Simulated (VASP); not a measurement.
# Hf3Cl (Fm-3m) in VASP: single point with PBE

Aim: the single point of Hf3Cl with PBE.

All numbers are computed with VASP 6.6.1; they aren't measurements. Logs are shortened: lines on timing, memory, paths and dates and some standing lists are left out, and cuts for length are marked.

## 1. The cell of the first run

The structure is cubic, space group Fm-3m (No. 225). Conventional cell: a = 7.016 Å, b = 7.016 Å, c = 7.016 Å, α = 90.00°, β = 90.00°, γ = 90.00°. Within 4.0 Å of Hf (site symmetry -43m) lie 10 Hf at 3.04 to 3.51 Å and 4 Cl at 3.04 Å. Within 4.0 Å of Hf (site symmetry m-3m) lie 8 Hf at 3.04 Å and 6 Cl at 3.51 Å. Within 4.0 Å of Cl (site symmetry m-3m) lie 14 Hf at 3.04 to 3.51 Å.

The cell was generated, and may not be a known phase.

## 2. Single point, PBE

INCAR

```
ALGO     = Normal         # electronic algorithm
EDIFF    = 1E-6           # SCF threshold, eV
ENCUT    = 500            # plane-wave cutoff, eV
GGA      = PE             # functional
GGA_COMPAT= F            
ISIF     = 2              # what is computed and relaxed
ISMEAR   = 0              # smearing method
LASPH    = T              # aspherical terms in the spheres
LCHARG   = T              # write CHGCAR
LELF     = T              # ELF
LREAL    = F              # projectors in reciprocal space
LVHAR    = T            
LWAVE    = F              # write WAVECAR
NBANDS   = 26             # bands
NELM     = 120            # most SCF steps
PREC     = Accurate       # precision mode
SIGMA    = 0.1            # smearing width, eV
```

KPOINTS

```
k-points
0
Gamma
  4 4 4
```

POSCAR

```
Hf3Cl
1.0
    0.0000000000      3.5080151720      3.5080151720
    3.5080151720      0.0000000000      3.5080151720
    3.5080151720      3.5080151720      0.0000000000
Hf Cl
3 1
Direct
    0.2500000000      0.2500000000      0.2500000000
    0.7500000000      0.7500000000      0.7500000000
    0.5000000000      0.5000000000      0.5000000000
    0.0000000000      0.0000000000      0.0000000000
```

Potentials or basis: VASP PAW PBE potentials, release 64 (Hf_pv, Cl).

Command:

```sh
$ cat potpaw_PBE.64/Hf_pv/POTCAR potpaw_PBE.64/Cl/POTCAR > POTCAR
$ mpirun -np 1 vasp_std > vasp.out
```

OUTCAR:

```text
EDIFF = 1E-6
   ENCUT = 500
   GGA = PE
   ISIF = 2
   ISMEAR = 0
   LASPH = T
   LREAL = F
   NELM = 120
   PREC = Accurate

 ion  position               nearest neighbor table
   1  0.250  0.250  0.250-   4 3.04   4 3.04   4 3.04   3 3.04   4 3.04   3 3.04   3 3.04   3 3.04
                             2 3.51   2 3.51   2 3.51   2 3.51   2 3.51   2 3.51
   2  0.750  0.750  0.750-   3 3.04   3 3.04   3 3.04   3 3.04   4 3.04   4 3.04   4 3.04   4 3.04
                             1 3.51   1 3.51   1 3.51   1 3.51   1 3.51   1 3.51
   3  0.500  0.500  0.500-   1 3.04   1 3.04   1 3.04   1 3.04   2 3.04   2 3.04   2 3.04   2 3.04

   4  0.000  0.000  0.000-   2 3.04   2 3.04   2 3.04   1 3.04   2 3.04   1 3.04   1 3.04   1 3.04

  LATTYP: Found a face centered cubic cell.
 ALAT       =     7.0160303440

  Lattice vectors:

 A1 = (   0.0000000000,   3.5080151720,   3.5080151720)
 A2 = (   3.5080151720,   0.0000000000,   3.5080151720)
 A3 = (   3.5080151720,   3.5080151720,   0.0000000000)

Analysis of symmetry for initial positions (statically):
=====================================================================
 Subroutine PRICEL returns:
 Original cell was already a primitive cell.

 Routine SETGRP: Setting up the symmetry group for a
 face centered cubic supercell.

 Subroutine GETGRP returns: Found 48 space group operations
 (whereof 48 operations were pure point group operations)
 out of a pool of 48 trial point group operations.

The static configuration has the point symmetry O_h .

Analysis of symmetry for dynamics (positions and initial velocities):
=====================================================================
 Subroutine PRICEL returns:
 Original cell was already a primitive cell.

 Routine SETGRP: Setting up the symmetry group for a
 face centered cubic supercell.

 Subroutine GETGRP returns: Found 48 space group operations
 (whereof 48 operations were pure point group operations)
 out of a pool of 48 trial point group operations.

The dynamic configuration has the point symmetry O_h .

 Subroutine INISYM returns: Found 48 space group operations
 (whereof 48 operations are pure point group operations),
 and found     1 'primitive' translations

----------------------------------------------------------------------------------------

                                     Primitive cell

  volume of cell :      86.3405

  direct lattice vectors                    reciprocal lattice vectors
     0.000000000  3.508015172  3.508015172    -0.142530740  0.142530740  0.142530740
     3.508015172  0.000000000  3.508015172     0.142530740 -0.142530740  0.142530740
     3.508015172  3.508015172  0.000000000     0.142530740  0.142530740 -0.142530740

  length of vectors
     4.961082633  4.961082633  4.961082633     0.246870484  0.246870484  0.246870484

  position of ions in fractional coordinates (direct lattice)
     0.250000000  0.250000000  0.250000000
     0.750000000  0.750000000  0.750000000
     0.500000000  0.500000000  0.500000000
     0.000000000  0.000000000  0.000000000

  ion indices of the primitive-cell ions
   primitive index   ion index
                 1           1
                 2           2
                 3           3
                 4           4

----------------------------------------------------------------------------------------

 KPOINTS: k-points

Automatic generation of k-mesh.
 Grid dimensions read from file:
 generate k-points for:    4    4    4

 Generating k-lattice:

  Cartesian coordinates                     Fractional coordinates (reciprocal lattice)
    -0.035632685  0.035632685  0.035632685     0.250000000  0.000000000  0.000000000
     0.035632685 -0.035632685  0.035632685     0.000000000  0.250000000  0.000000000
     0.035632685  0.035632685 -0.035632685     0.000000000  0.000000000  0.250000000

  Length of vectors
     0.061717621  0.061717621  0.061717621

  Shift w.r.t. Gamma in fractional coordinates (k-lattice)
     0.000000000  0.000000000  0.000000000

 Subroutine IBZKPT returns following result:
 ===========================================

 Found      8 irreducible k-points:

 Following reciprocal coordinates:
            Coordinates               Weight
  0.000000  0.000000  0.000000      1.000000
  0.250000  0.000000  0.000000      8.000000
  0.500000  0.000000  0.000000      4.000000
  0.250000  0.250000  0.000000      6.000000
  0.500000  0.250000  0.000000     24.000000
 -0.250000  0.250000  0.000000     12.000000
  0.500000  0.500000  0.000000      3.000000
 -0.250000  0.500000  0.250000      6.000000
   k-points           NKPTS =      8   k-points in BZ     NKDIM =      8   number of bands    NBANDS=     26
   number of dos      NEDOS =    301   number of ions     NIONS =      4
   total plane-waves  NPLWV =  46656
   dimension x,y,z NGX =    36 NGY =   36 NGZ =   36
   dimension x,y,z NGXF=    72 NGYF=   72 NGZF=   72
   ions per type =               3   1
   NGX,Y,Z   is equivalent  to a cutoff of  12.06, 12.06, 12.06 a.u.
   NGXF,Y,Z  is equivalent  to a cutoff of  24.13, 24.13, 24.13 a.u.
 SYSTEM =  unknown system
   PREC   = accura    normal or accurate (medium, high low for compatibility)
   ISTART =      0    job   : 0-new  1-cont  2-samecut
   ICHARG =      2    charge: 1-file 2-atom 10-const
   ISPIN  =      1    spin polarized calculation?
   LNONCOLLINEAR =      F non collinear calculations
   LSORBIT =      F    spin-orbit coupling
   LASPH  =      T    aspherical Exc in radial PAW
   ENCUT  =  500.0 eV  36.75 Ry    6.06 a.u.   9.05  9.05  9.05*2*pi/ulx,y,z
   NELM   =    120;   NELMIN=  2; NELMDL= -5     # of ELM steps
   EDIFF  = 0.1E-05   stopping-criterion for ELM
   LREAL  =      F    real-space projection
   EDIFFG = 0.1E-04   stopping-criterion for IOM
   NSW    =      0    number of steps for IOM
   IBRION =     -1    ionic relax: 0-MD 1-quasi-New 2-CG
   NFREE  =      0    steps in history (QN), initial steepest desc. (CG)
   ISIF   =      2    stress and relaxation
   ISYM   =      2    0-nonsym 1-usesym 2-fastsym
   POTIM  = 0.5000    time-step for ionic-motion
   TEBEG  =    0.0;   TEEND  =   0.0 temperature during run
   PSTRESS=    0.0 pullay stress
   NELECT =      37.0000    total number of electrons
   NUPDOWN=      -1.0000    fix difference up-down
   EMIN   =  10.00;   EMAX   =-10.00  energy-range for DOS
   EFERMI =   0.00;   METHOD = LEGACY
   ISMEAR =     0;   SIGMA  =   0.10  broadening in eV -4-tet -1-fermi 0-gaus
   EFERMI_NEDOS =   21; number of points for ismear=-14 and -15
   IALGO  =     38    algorithm
   IMIX   =      4    mixing-type and parameters
     AMIX     =   0.40;   BMIX     =  1.00
     AMIX_MAG =   1.60;   BMIX_MAG =  1.00
  volume/ion in A,a.u.               =      21.59       145.66
  Fermi-wavevector in a.u.,A,eV,Ry     =   1.234252  2.332399 20.726826  1.523379
  Thomas-Fermi vector in A             =   2.368950
   LORBIT       =      0    0 simple, 1 ext, 2 COOP (PROOUT), +10 PAW based schemes
   GGA     = PE    functional components
   LHFCALC =     F    Hartree Fock is set to
   AEXX    =    0.0000 exact exchange contribution
   IVDW    =     0    specifies the selected vdW correction
   LEPSILON=     F    determine dielectric tensor
   LRPA    =     F    only Hartree local field effects (RPA)
 non-spin polarized calculation
 Gauss-broadening in eV      SIGMA  =   0.10
  energy-cutoff  :      500.00
  volume of cell :       86.34
 maximum number of plane-waves:      2209
   NGX = 19   NGY = 19   NGZ = 19

 number of electron      36.9999995 magnetization

 Free energy of the ion-electron system (eV)
  ---------------------------------------------------
  ext. energy  EPLUGINS =         0.00000000
  ---------------------------------------------------
  free energy    TOTEN  =       -29.47185493 eV

  energy without entropy =      -29.42777330  energy(sigma->0) =      -29.44981412

 E-fermi :   5.3198     XC(G=0): -11.0179

 val. band max:        5.3177767073   @ k =  -0.2500   0.5000   0.2500
 cond. band min:       5.3453138771   @ k =   0.2500   0.2500   0.0000
 fundamental gap:      0.0275371697
 Fermi energy:         5.3198266090

 k-point     1 :       0.0000    0.0000    0.0000
  band No.  band energies     occupation
      1     -25.6465      2.00000
      2     -25.6465      2.00000
      3     -25.6465      2.00000
      4     -25.5781      2.00000
      5     -25.5781      2.00000
      6     -25.5781      2.00000
[... 18 lines left out ...]
     25       8.3029      0.00000
     26       9.8943      0.00000

 k-point     2 :       0.2500    0.0000    0.0000
  band No.  band energies     occupation
      1     -25.6717      2.00000
      2     -25.6535      2.00000
      3     -25.6535      2.00000
      4     -25.5820      2.00000
      5     -25.5820      2.00000
      6     -25.5501      2.00000
[... 18 lines left out ...]
     25       8.6184      0.00000
     26       9.6722      0.00000

 k-point     3 :       0.5000    0.0000    0.0000
  band No.  band energies     occupation
      1     -25.6599      2.00000
      2     -25.6599      2.00000
      3     -25.6380      2.00000
      4     -25.5886      2.00000
      5     -25.5864      2.00000
      6     -25.5864      2.00000
[... 18 lines left out ...]
     25       6.9429      0.00000
     26       9.6205      0.00000

 k-point     4 :       0.2500    0.2500    0.0000
  band No.  band energies     occupation
      1     -25.7107      2.00000
      2     -25.7107      2.00000
      3     -25.6299      2.00000
      4     -25.5708      2.00000
      5     -25.5354      2.00000
      6     -25.5354      2.00000
[... 18 lines left out ...]
     25       9.0970      0.00000
     26       9.0970      0.00000

 k-point     5 :       0.5000    0.2500    0.0000
  band No.  band energies     occupation
      1     -25.7195      2.00000
      2     -25.7191      2.00000
      3     -25.6598      2.00000
      4     -25.5594      2.00000
      5     -25.5363      2.00000
      6     -25.5229      2.00000
[... 18 lines left out ...]
     25       8.1486      0.00000
     26       8.9726      0.00000

 k-point     6 :      -0.2500    0.2500    0.0000
  band No.  band energies     occupation
      1     -25.7150      2.00000
      2     -25.6676      2.00000
      3     -25.6394      2.00000
      4     -25.5985      2.00000
      5     -25.5779      2.00000
      6     -25.5160      2.00000
[... 18 lines left out ...]
     25       8.4741      0.00000
     26       9.2986      0.00000

 k-point     7 :       0.5000    0.5000    0.0000
  band No.  band energies     occupation
      1     -25.7567      2.00000
      2     -25.7567      2.00000
      3     -25.6845      2.00000
      4     -25.5086      2.00000
      5     -25.5086      2.00000
      6     -25.4940      2.00000
[... 18 lines left out ...]
     25       9.0980      0.00000
     26       9.5663      0.00000

 k-point     8 :      -0.2500    0.5000    0.2500
  band No.  band energies     occupation
      1     -25.7683      2.00000
      2     -25.6719      2.00000
      3     -25.6404      2.00000
      4     -25.6404      2.00000
      5     -25.5020      2.00000
      6     -25.5006      2.00000
[... 18 lines left out ...]
     25       7.4246      0.00000
     26       9.5575      0.00000

------------------------ aborting loop because EDIFF is reached ----------------------------------------

  FORCE on cell =-STRESS in cart. coord.  units (eV):
  Direction    XX          YY          ZZ          XY          YZ          ZX
  --------------------------------------------------------------------------------------
  -------------------------------------------------------------------------------------
  Total       -0.1829800     -0.1829800     -0.1829800      0.0000000      0.0000000      0.0000000
  in kB       -3.3954695     -3.3954695     -3.3954695      0.0000000      0.0000000      0.0000000
  external PRESSURE =      -3.3954695 kB  Pullay stress =       0.0000000 kB

 VOLUME and BASIS-vectors are now :
 -----------------------------------------------------------------------------
  energy-cutoff  :      500.00
  volume of cell :       86.34
      direct lattice vectors                 reciprocal lattice vectors
     0.000000000  3.508015172  3.508015172    -0.142530740  0.142530740  0.142530740
     3.508015172  0.000000000  3.508015172     0.142530740 -0.142530740  0.142530740
     3.508015172  3.508015172  0.000000000     0.142530740  0.142530740 -0.142530740

 POSITION                                       TOTAL-FORCE (eV/Angst)
 -----------------------------------------------------------------------------------
      1.75401      1.75401      1.75401         0.000000     -0.000000      0.000000
      5.26202      5.26202      5.26202        -0.000000     -0.000000     -0.000000
      3.50802      3.50802      3.50802        -0.000000      0.000000     -0.000000
      0.00000      0.00000      0.00000        -0.000000      0.000000     -0.000000
 -----------------------------------------------------------------------------------
    total drift:                                0.000000      0.000000      0.000000

  FREE ENERGIE OF THE ION-ELECTRON SYSTEM (eV)
  ---------------------------------------------------
  free  energy   TOTEN  =       -29.4718549304 eV

  energy  without entropy=      -29.4277733044  energy(sigma->0) =      -29.44981412
```

Run time: 16 s. Hardware: 1 thread of Intel Xeon 8481C, shared host; peak memory 0.2 GiB.

What came out:

```
Free energy            : -29.4719 eV
Pressure               : -0.3 GPa
Band gap on the k mesh : zero (an odd number of electrons rules out a gap without spin polarisation)
```

Caveat: the k points lie up to 0.39 Å⁻¹ apart, too coarse for converged energies and pressures of a metal; spin-orbit coupling is left out, which moves the levels of the heavy elements.

The gap in the log of VASP goes by the Fermi energy; the results here count the filled bands.